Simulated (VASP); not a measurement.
# BaReF4 (I4_1/a) in VASP: single point with PBE

Aim: the single point of BaReF4 with PBE.

All numbers are computed with VASP 6.6.1; they aren't measurements. Logs are shortened: lines on timing, memory, paths and dates and some standing lists are left out, and cuts for length are marked.

## 1. The cell of the first run

Symmetry: I4_1/a, No. 88, tetragonal system. The conventional cell has a = 5.989 Å, b = 5.989 Å, c = 10.936 Å, α = 90.00°, β = 90.00°, γ = 90.00°. Ba (site symmetry -4) has 8 F at 2.57 to 2.74 Å within 3.4 Å. Within 2.7 Å of Re (site symmetry -4) lie 4 F at 2.01 Å. Within 3.0 Å of F (site symmetry 1) lie 1 Re at 2.01 Å and 2 Ba at 2.57 to 2.74 Å and 5 F at 2.74 to 2.98 Å.

## 2. Single point, PBE

The input, INCAR:

```
SYSTEM = BaReF4
  PREC = Accurate
  ENCUT = 600
  EDIFF = 1E-6
  ISMEAR = -1
  SIGMA = 0.1
  LREAL = .FALSE.
  LASPH = .TRUE.
  NELM = 120
  ALGO = Normal
  ISIF = 2
  LWAVE = .FALSE.
  LCHARG = .FALSE.
  GGA = PE
  NBANDS = 57
  GGA_COMPAT = .FALSE.
```

The input, KPOINTS:

```
regular mesh
0
G
  4 4 4
  0 0 0
```

The input, POSCAR:

```
BaReF4
1.0
    0.0000000000      5.9890828522      0.0000002250
    5.9890828522      0.0000000000      0.0000002250
    2.9945416315      2.9945416315     -5.4681564690
Ba Re F
2 2 8
Direct
    0.8750000000      0.6250000000      0.7500000000
    0.1250000000      0.3750000000      0.2500000000
    0.3750000000      0.1250000000      0.7500000000
    0.6250000000      0.8750000000      0.2500000000
    0.2208555447      0.3981916910      0.8161549487
    0.8981916910      0.9629895065      0.3161549487
    0.4629895065      0.7856533602      0.8161549487
    0.2856533602      0.7208555447      0.3161549487
    0.7791444553      0.6018083090      0.1838450513
    0.1018083090      0.0370104935      0.6838450513
    0.5370104935      0.2143466398      0.1838450513
    0.7143466398      0.2791444553      0.6838450513
```

Potentials or basis: VASP PAW PBE potentials, release 64 (Ba_sv, Re, F).

On the command line:

```
> cat potpaw_PBE.64/Ba_sv/POTCAR potpaw_PBE.64/Re/POTCAR potpaw_PBE.64/F/POTCAR > POTCAR
> mpirun -np 1 vasp_std > vasp.out
```

OUTCAR:

```text
SYSTEM = BaReF4
   PREC = Accurate
   ENCUT = 600
   EDIFF = 1E-6
   ISMEAR = -1
   LREAL = .FALSE.
   LASPH = .TRUE.
   NELM = 120
   ISIF = 2
   GGA = PE

 ion  position               nearest neighbor table
   1  0.875  0.625  0.750-  12 2.57   5 2.57   7 2.57  10 2.57  11 2.74   8 2.74   6 2.74   9 2.74
                             2 4.05   4 4.05   2 4.05   4 4.05   4 4.05   2 4.05   4 4.05   2 4.05
   2  0.125  0.375  0.250-   8 2.57   9 2.57  11 2.57   6 2.57   7 2.74  12 2.74  10 2.74   5 2.74
                             1 4.05   3 4.05   1 4.05   3 4.05   1 4.05   3 4.05   1 4.05   3 4.05
   3  0.375  0.125  0.750-  10 2.01   5 2.01   7 2.01  12 2.01   2 4.05   2 4.05   2 4.05   2 4.05

   4  0.625  0.875  0.250-   6 2.01   9 2.01  11 2.01   8 2.01   1 4.05   1 4.05   1 4.05   1 4.05

   5  0.221  0.398  0.816-   3 2.01   1 2.57   2 2.74
   6  0.898  0.963  0.316-   4 2.01   2 2.57   1 2.74
   7  0.463  0.786  0.816-   3 2.01   1 2.57   2 2.74
   8  0.286  0.721  0.316-   4 2.01   2 2.57   1 2.74
   9  0.779  0.602  0.184-   4 2.01   2 2.57   1 2.74
  10  0.102  0.037  0.684-   3 2.01   1 2.57   2 2.74
  11  0.537  0.214  0.184-   4 2.01   2 2.57   1 2.74
  12  0.714  0.279  0.684-   3 2.01   1 2.57   2 2.74

  LATTYP: Found a body centered tetragonal cell.
 ALAT       =     5.9890828522
 C/A-ratio  =     1.8260414254

  Lattice vectors:

 A1 = (  -2.9945416315,   2.9945412207,   5.4681566940)
 A2 = (   2.9945412207,  -2.9945416315,   5.4681566940)
 A3 = (   2.9945416315,   2.9945416315,  -5.4681564690)

Analysis of symmetry for initial positions (statically):
=====================================================================
 Subroutine PRICEL returns:
 Original cell was already a primitive cell.

 Routine SETGRP: Setting up the symmetry group for a
 body centered tetragonal supercell.

 Subroutine GETGRP returns: Found  8 space group operations
 (whereof  2 operations were pure point group operations)
 out of a pool of 16 trial point group operations.

The static configuration has the point symmetry S_2 .
 The point group associated with its full space group is C_4h.

Analysis of symmetry for dynamics (positions and initial velocities):
=====================================================================
 Subroutine PRICEL returns:
 Original cell was already a primitive cell.

 Routine SETGRP: Setting up the symmetry group for a
 body centered tetragonal supercell.

 Subroutine GETGRP returns: Found  8 space group operations
 (whereof  2 operations were pure point group operations)
 out of a pool of 16 trial point group operations.

The dynamic configuration has the point symmetry S_2 .
 The point group associated with its full space group is C_4h.

 Subroutine INISYM returns: Found  8 space group operations
 (whereof  2 operations are pure point group operations),
 and found     1 'primitive' translations

----------------------------------------------------------------------------------------

                                     Primitive cell

  volume of cell :     196.1379

  direct lattice vectors                    reciprocal lattice vectors
     0.000000000  5.989082852  0.000000225    -0.000000003  0.166970470  0.091438498
     5.989082852  0.000000000  0.000000225     0.166970470 -0.000000003  0.091438498
     2.994541632  2.994541632 -5.468156469     0.000000007  0.000000007 -0.182876983

  length of vectors
     5.989082852  5.989082852  6.916306408     0.190368424  0.190368424  0.182876983

  position of ions in fractional coordinates (direct lattice)
     0.875000000  0.625000000  0.750000000
     0.125000000  0.375000000  0.250000000
     0.375000000  0.125000000  0.750000000
     0.625000000  0.875000000  0.250000000
     0.220855545  0.398191691  0.816154949
     0.898191691  0.962989507  0.316154949
     0.462989507  0.785653360  0.816154949
     0.285653360  0.720855545  0.316154949
     0.779144455  0.601808309  0.183845051
     0.101808309  0.037010493  0.683845051
     0.537010493  0.214346640  0.183845051
     0.714346640  0.279144455  0.683845051

  ion indices of the primitive-cell ions
   primitive index   ion index
                 1           1
                 2           2
                 3           3
                 4           4
                 5           5
                 6           6
                 7           7
                 8           8
                 9           9
                10          10
                11          11
                12          12

----------------------------------------------------------------------------------------

 KPOINTS: regular mesh

Automatic generation of k-mesh.
 Grid dimensions read from file:
 generate k-points for:    4    4    4

 Generating k-lattice:

  Cartesian coordinates                     Fractional coordinates (reciprocal lattice)
    -0.000000001  0.041742618  0.022859624     0.250000000 -0.000000000  0.000000000
     0.041742618 -0.000000001  0.022859624    -0.000000000  0.250000000  0.000000000
     0.000000002  0.000000002 -0.045719246     0.000000000  0.000000000  0.250000000

  Length of vectors
     0.047592106  0.047592106  0.045719246

  Shift w.r.t. Gamma in fractional coordinates (k-lattice)
     0.000000000  0.000000000  0.000000000

 Subroutine IBZKPT returns following result:
 ===========================================

 Found     14 irreducible k-points:

 Following reciprocal coordinates:
            Coordinates               Weight
  0.000000  0.000000  0.000000      1.000000
  0.250000  0.000000  0.000000      8.000000
  0.500000  0.000000  0.000000      4.000000
  0.250000  0.250000 -0.000000      8.000000
  0.500000  0.250000  0.000000      8.000000
 -0.250000  0.500000 -0.000000      8.000000
 -0.250000  0.250000  0.000000      4.000000
  0.500000  0.500000 -0.000000      2.000000
 -0.000000 -0.000000  0.250000      2.000000
  0.500000  0.000000  0.250000      4.000000
 -0.250000 -0.000000  0.250000      8.000000
  0.500000  0.500000  0.250000      2.000000
 -0.250000 -0.250000  0.250000      4.000000
 -0.000000 -0.000000  0.500000      1.000000
   k-points           NKPTS =     14   k-points in BZ     NKDIM =     14   number of bands    NBANDS=     57
   number of dos      NEDOS =    301   number of ions     NIONS =     12
   total plane-waves  NPLWV = 129024
   dimension x,y,z NGX =    48 NGY =   48 NGZ =   56
   dimension x,y,z NGXF=    96 NGYF=   96 NGZF=  112
   ions per type =               2   2   8
   NGX,Y,Z   is equivalent  to a cutoff of  13.32, 13.32, 13.46 a.u.
   NGXF,Y,Z  is equivalent  to a cutoff of  26.65, 26.65, 26.92 a.u.
 SYSTEM =  BaReF4
   PREC   = accura    normal or accurate (medium, high low for compatibility)
   ISTART =      0    job   : 0-new  1-cont  2-samecut
   ICHARG =      2    charge: 1-file 2-atom 10-const
   ISPIN  =      1    spin polarized calculation?
   LNONCOLLINEAR =      F non collinear calculations
   LSORBIT =      F    spin-orbit coupling
   LASPH  =      T    aspherical Exc in radial PAW
   ENCUT  =  600.0 eV  44.10 Ry    6.64 a.u.  11.96 11.96 13.81*2*pi/ulx,y,z
   NELM   =    120;   NELMIN=  2; NELMDL= -5     # of ELM steps
   EDIFF  = 0.1E-05   stopping-criterion for ELM
   LREAL  =      F    real-space projection
   EDIFFG = 0.1E-04   stopping-criterion for IOM
   NSW    =      0    number of steps for IOM
   IBRION =     -1    ionic relax: 0-MD 1-quasi-New 2-CG
   NFREE  =      0    steps in history (QN), initial steepest desc. (CG)
   ISIF   =      2    stress and relaxation
   ISYM   =      2    0-nonsym 1-usesym 2-fastsym
   POTIM  = 0.5000    time-step for ionic-motion
   TEBEG  =    0.0;   TEEND  =   0.0 temperature during run
   PSTRESS=    0.0 pullay stress
   NELECT =      90.0000    total number of electrons
   NUPDOWN=      -1.0000    fix difference up-down
   EMIN   =  10.00;   EMAX   =-10.00  energy-range for DOS
   EFERMI =   0.00;   METHOD = LEGACY
   ISMEAR =    -1;   SIGMA  =   0.10  broadening in eV -4-tet -1-fermi 0-gaus
   EFERMI_NEDOS =   21; number of points for ismear=-14 and -15
   IALGO  =     38    algorithm
   IMIX   =      4    mixing-type and parameters
     AMIX     =   0.40;   BMIX     =  1.00
     AMIX_MAG =   1.60;   BMIX_MAG =  1.00
  volume/ion in A,a.u.               =      16.34       110.30
  Fermi-wavevector in a.u.,A,eV,Ry     =   1.262705  2.386166 21.693445  1.594423
  Thomas-Fermi vector in A             =   2.396099
   LORBIT       =      0    0 simple, 1 ext, 2 COOP (PROOUT), +10 PAW based schemes
   GGA     = PE    functional components
   LHFCALC =     F    Hartree Fock is set to
   AEXX    =    0.0000 exact exchange contribution
   IVDW    =     0    specifies the selected vdW correction
   LEPSILON=     F    determine dielectric tensor
   LRPA    =     F    only Hartree local field effects (RPA)
 non-spin polarized calculation
  energy-cutoff  :      600.00
  volume of cell :      196.14
 maximum number of plane-waves:      6560
   NGX = 23   NGY = 23   NGZ = 27

 number of electron      90.0000003 magnetization

 Free energy of the ion-electron system (eV)
  ---------------------------------------------------
  ext. energy  EPLUGINS =         0.00000000
  ---------------------------------------------------
  free energy    TOTEN  =       -66.77380147 eV

  energy without entropy =      -66.13452973  energy(sigma->0) =      -66.45416560

 E-fermi :   3.5114     XC(G=0):  -9.7278

 val. band max:        3.4959303857   @ k =   0.2500   0.2500  -0.0000
 cond. band min:       3.5147690927   @ k =  -0.2500   0.2500   0.0000
 fundamental gap:      0.0188387070
 Fermi energy:         3.5114360979

 k-point     1 :       0.0000    0.0000    0.0000
  band No.  band energies     occupation
      1     -24.8920      2.00000
      2     -24.6194      2.00000
      3     -21.9314      2.00000
      4     -21.9211      2.00000
      5     -21.8568      2.00000
      6     -21.8365      2.00000
[... 49 lines left out ...]
     56       8.1029      0.00000
     57       8.2066      0.00000

 k-point     2 :       0.2500    0.0000    0.0000
  band No.  band energies     occupation
      1     -24.8590      2.00000
      2     -24.6461      2.00000
      3     -21.9728      2.00000
      4     -21.9324      2.00000
      5     -21.8952      2.00000
      6     -21.8265      2.00000
[... 49 lines left out ...]
     56       7.6551      0.00000
     57       8.0367      0.00000

 k-point     3 :       0.5000    0.0000    0.0000
  band No.  band energies     occupation
      1     -24.8140      2.00000
      2     -24.6843      2.00000
      3     -22.0381      2.00000
      4     -21.9655      2.00000
      5     -21.8589      2.00000
      6     -21.8035      2.00000
[... 594 lines left out ...]
      1     -24.7526      2.00000
      2     -24.7504      2.00000
      3     -21.9911      2.00000
      4     -21.9804      2.00000
      5     -21.8435      2.00000
      6     -21.7761      2.00000
[... 49 lines left out ...]
     56       7.9450      0.00000
     57       8.1475      0.00000

 k-point    14 :      -0.0000   -0.0000    0.5000
  band No.  band energies     occupation
      1     -24.7587      2.00000
      2     -24.7587      2.00000
      3     -21.9545      2.00000
      4     -21.9545      2.00000
      5     -21.8167      2.00000
      6     -21.8167      2.00000
[... 49 lines left out ...]
     56       7.6513      0.00000
     57       9.1397      0.00000

------------------------ aborting loop because EDIFF is reached ----------------------------------------

  FORCE on cell =-STRESS in cart. coord.  units (eV):
  Direction    XX          YY          ZZ          XY          YZ          ZX
  --------------------------------------------------------------------------------------
  -------------------------------------------------------------------------------------
  Total        8.3135815      8.3135815      6.5228899      0.0000004      0.0000001      0.0000001
  in kB       67.9105340     67.9105340     53.2830456      0.0000031      0.0000005      0.0000005
  external PRESSURE =      63.0347045 kB  Pullay stress =       0.0000000 kB

 VOLUME and BASIS-vectors are now :
 -----------------------------------------------------------------------------
  energy-cutoff  :      600.00
  volume of cell :      196.14
      direct lattice vectors                 reciprocal lattice vectors
     0.000000000  5.989082852  0.000000225    -0.000000003  0.166970470  0.091438498
     5.989082852  0.000000000  0.000000225     0.166970470 -0.000000003  0.091438498
     2.994541632  2.994541632 -5.468156469     0.000000007  0.000000007 -0.182876983

 POSITION                                       TOTAL-FORCE (eV/Angst)
 -----------------------------------------------------------------------------------
      5.98908      7.48635     -4.10112         0.000000     -0.000000      0.000000
      2.99454      1.49727     -1.36704         0.000000     -0.000000      0.000000
      2.99454      4.49181     -4.10112         0.000000     -0.000000      0.000000
      5.98908      4.49181     -1.36704         0.000000     -0.000000      0.000000
      4.82881      3.76673     -4.46286         0.112118      0.003516     -0.027905
      6.71416      6.32608     -1.72878        -0.003516      0.112118     -0.027905
      7.14935      5.21689     -4.46286        -0.112118     -0.003516     -0.027905
      5.26400      2.65754     -1.72878         0.003516     -0.112118     -0.027905
      4.15481      5.21689     -1.00529        -0.112118     -0.003516      0.027905
      2.26946      2.65754     -3.73937         0.003516     -0.112118      0.027905
      1.83427      3.76673     -1.00529         0.112118      0.003516      0.027905
      3.71962      6.32608     -3.73937        -0.003516      0.112118      0.027905
 -----------------------------------------------------------------------------------
    total drift:                                0.000000      0.000000     -0.000000

  FREE ENERGIE OF THE ION-ELECTRON SYSTEM (eV)
  ---------------------------------------------------
  free  energy   TOTEN  =       -66.7738014750 eV

  energy  without entropy=      -66.1345297278  energy(sigma->0) =      -66.45416560
```

Run time: 5 min. Hardware: 1 thread of Intel Xeon 8481C, shared host; peak memory 0.44 GiB.

Results:

```yaml
Free_energy: -66.7738 eV
Pressure: 6.3 GPa
Largest_force: 0.116 eV/Å
Band_gap_on_the_k_mesh: zero (bands 45 and 46 overlap by 0.21 eV)
```

Forces on the atoms (eV/Å):
```
Ba   0.000  0.000  0.000
Ba   0.000  0.000  0.000
Re   0.000  0.000  0.000
Re   0.000  0.000  0.000
F    0.112  0.004 -0.028
F   -0.004  0.112 -0.028
F   -0.112 -0.004 -0.028
F    0.004 -0.112 -0.028
F   -0.112 -0.004  0.028
F    0.004 -0.112  0.028
F    0.112  0.004  0.028
F   -0.004  0.112  0.028
```

Caveat: the cell stands under pressure; spin-orbit coupling is left out, which moves the levels of the heavy elements.
